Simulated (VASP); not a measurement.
Rh, 1 atom in the cell. It takes space group Fm-3m (No. 225, cubic). Conventional cell: a = 3.794 Å, b = 3.794 Å, c = 3.794 Å, α = 90.00°, β = 90.00°, γ = 90.00°. Rh (site symmetry m-3m) has 12 Rh at 2.68 Å within 3.5 Å. 

* Program: VASP 6.6.1
* Task: single point
* Functional: PBE
* Potentials or basis: VASP PAW PBE potentials, release 64 (Rh_pv)
* Cutoff: 500 eV
* k mesh: 18 × 18 × 18
* Occupations: gaussian, width 0.3 eV
* Spin: no spin polarisation
* Dipole correction: no
* Further INCAR settings: ALGO = Normal; EDIFF = 1e-06; NBANDS = 14

Potentials or basis: VASP PAW PBE potentials, release 64 (Rh_pv).

Launch:

```console
$ cat potpaw_PBE.64/Rh_pv/POTCAR > POTCAR
$ mpirun -np 1 vasp_std > vasp.out
```

Hardware: 1 thread of Intel Xeon 8481C, on a shared host.

Question: How long does it take, and how much memory?

Answer: Wall time 21 s on 1 thread of Intel Xeon 8481C (shared host), peak memory 0.15 GiB. Counts: scf iterations 11, k points 195.
